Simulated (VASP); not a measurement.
Wanted: the native input for a VASP 6.6.1 run.

```yaml
Task: single point
Functional: PBEsol
Potentials_or_basis: VASP PAW PBE potentials, release 64 (Co, Pt, O)
Cutoff: 520 eV
k_mesh: 12 × 12 × 2
Occupations: gaussian, width 0.1 eV
Spin: no spin polarisation
Dipole_correction: no
Further_INCAR_settings: ALGO = Fast; EDIFF = 1e-06; NBANDS = 58
```

The structure of CoPtO2 lies in POSCAR:

```
CoPtO2
1.0
    2.8101831228      0.0000000000      0.0000000000
   -1.4050915614      2.4336899736      0.0000000000
    0.3539323901      0.0000000000     17.6966195064
Co Pt O
3 3 6
Direct
    0.6666666667      0.3333333333      0.8333333333
    0.3333333333      0.6666666667      0.1666666667
    0.0000000000      0.0000000000      0.5000000000
    0.0000000000      0.0000000000      0.0000000000
    0.6666666667      0.3333333333      0.3333333333
    0.3333333333      0.6666666667      0.6666666667
   -0.0048384871     -0.0000218017      0.8876939034
    0.3381718204      0.6666884684      0.7789727633
    0.6618281796      0.3333115316      0.2210272367
    0.0048384871      0.0000218017      0.1123060966
    0.3284948462      0.6666448649      0.5543605700
    0.6715051538      0.3333551351      0.4456394300
```

This cell differs from its parent crystal: shear of c along a, cell held: +2.0 %, then relaxed in part.

One way to write it, as run:

INCAR

```
PREC = Accurate
ENCUT = 520
EDIFF = 1E-6
ISMEAR = 0
SIGMA = 0.1
LREAL = F
LASPH = T
NELM = 60
ALGO = Fast
ISIF = 2
LWAVE = F
LCHARG = F
GGA = PS
NBANDS = 58
```

KPOINTS

```
Automatic mesh
0
Gamma
  12 12 2
```

Potentials or basis: VASP PAW PBE potentials, release 64 (Co, Pt, O).

Run with:

```bash
$ cat potpaw_PBE.64/Co/POTCAR potpaw_PBE.64/Pt/POTCAR potpaw_PBE.64/O/POTCAR > POTCAR
$ mpirun -np 1 vasp_std > vasp.out
```

Results of the run:

* Pressure: 0.4 GPa
* Largest force: 0.009 eV/Å
* Band gap on the k mesh: zero (an odd number of electrons rules out a gap without spin polarisation)

Caveat: the cell differs from its parent crystal (shear of c along a, cell held: +2.0 %, then relaxed in part); the PAW data sets were made with another functional, which shifts forces and pressure a little; spin-orbit coupling is left out, which moves the levels of the heavy elements; an odd number of electrons without spin polarisation forces a metal; a magnetic or distorted state may lie lower; the run has no spin polarisation; semilocal functionals often make such compounds metallic where correlation or magnetic order opens a gap, which also shifts bond lengths.

Wall time 23 min on 1 thread of Oxide Virtual Turin-like Processor, with other jobs on the host, peak memory 0.83 GiB.
